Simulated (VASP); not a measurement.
A run of VASP 6.6.1 is set up as follows.

File POSCAR:

```
CaSe
1.0
    3.6347849166      0.0000000000      0.0000000000
    0.0000000000      3.6347849166      0.0000000000
    0.0000000000      0.0000000000      3.6347849166
Ca Se
1 1
Direct
    0.0000000000      0.0000000000      0.0000000000
    0.5000000000      0.5000000000      0.5000000000
```

File INCAR.step1:

```
ALGO = Normal
EDIFF = 1E-8
ENCUT = 500
GGA = PE
ISMEAR = 0
LASPH = True
LCHARG = False
LREAL = False
LWAVE = True
NELM = 60
PREC = Accurate
SIGMA = 0.01
```

INCAR.step2

```
ALGO = Exact
EDIFF = 1E-8
ENCUT = 500
GGA = PE
ISMEAR = 0
ISTART = 1
LASPH = True
LCHARG = False
LOPTICS = True
LREAL = False
LWAVE = True
NBANDS = 271
NELM = 1
PREC = Accurate
SIGMA = 0.01
```

File INCAR.step3:

```
ALGO = EVGW0
EDIFF = 1E-8
ENCUT = 500
ENCUTGW = 180.0
GGA = PE
ISMEAR = 0
ISTART = 1
LASPH = True
LCHARG = False
LREAL = False
LWAVE = False
NBANDS = 271
NBANDSGW = 16
NELMGW = 1
NOMEGA = 96
OMEGAMAX = 30
PREC = Accurate
PRECFOCK = Fast
SIGMA = 0.01
```

The input KPOINTS:

```
k-points
0
Gamma
  4 4 4
```

Potentials or basis: VASP PAW PBE potentials, release 64 (Ca_sv_GW, Se_GW).

Command:

```bash
$ cat potpaw_PBE.64/Ca_sv_GW/POTCAR potpaw_PBE.64/Se_GW/POTCAR > POTCAR
$ cp INCAR.step1 INCAR
$ mpirun -np 1 vasp_std > vasp.out
$ cp INCAR.step2 INCAR
$ mpirun -np 1 vasp_std > vasp.out
$ cp INCAR.step3 INCAR
$ mpirun -np 1 vasp_std > vasp.out
```

Task: Predict the quasiparticle gap.

Result: 2.02 eV.

Task: Predict the least direct quasiparticle gap.

Result: 2.02 eV.

Task: Estimate the least direct gap of the starting levels on the mesh.

Result: 0.74 eV.

Task: What does it give for the band gap of the starting levels on the mesh?

Result: 0.74 eV.

Caveat: the k points lie up to 0.43 Å⁻¹ apart; bands, screening cutoff and mesh are small and nothing is extrapolated, so the quasiparticle values aren't converged; the structure was generated, so it needn't be the stable form of CaSe.

The VASP run behind this (2 atoms in its input) took 7.5 min (wall time) on one MPI rank of Intel Xeon 8259CL. The host was shared with other jobs, which can slow a run.
